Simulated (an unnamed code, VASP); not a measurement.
Two plane-wave programs on Si

```
Si
1.0
    -2.66712    2.66712    1.45496
     2.66712   -2.66712    1.45496
     2.66712    2.66712   -1.45496
Si
2
Cartesian
  0.0000 0.0000 0.0000
  0.0000 2.6671 0.7275
```

Alike in both runs: task relaxation of cell and atoms; functional r2SCAN; k mesh 6 × 6 × 6; occupations gaussian, width 0.1 eV; no spin polarisation.

|  | VASP | unnamed code |
| --- | --- | --- |
| version | VASP 6.6.1 | unnamed code |
| potentials or method | VASP PAW PBE potentials, release 64 (Si), cutoff 600 eV | scalar-relativistic, plane waves, PAW |
| valence electrons in the cell | 8 | 8 |

```tsv
	VASP	unnamed code	unnamed code less VASP
gap on the k mesh at the Fermi level, each at its own relaxed structure (eV)	none	none	-
relaxed volume (Å³/atom)	15.12	15.09	-0.032
relaxed length of the cell vector where the two differ most in proportion (Å)	3.681	3.678	-0.0024
```

VASP's potentials were made for PBE, not for r2SCAN. A gap of «none» marks a metal or a gap that the smearing closes.

The k mesh is coarse, so the values compare programs but aren't converged. Noted on VASP's run: the volume moved by over 15 %.
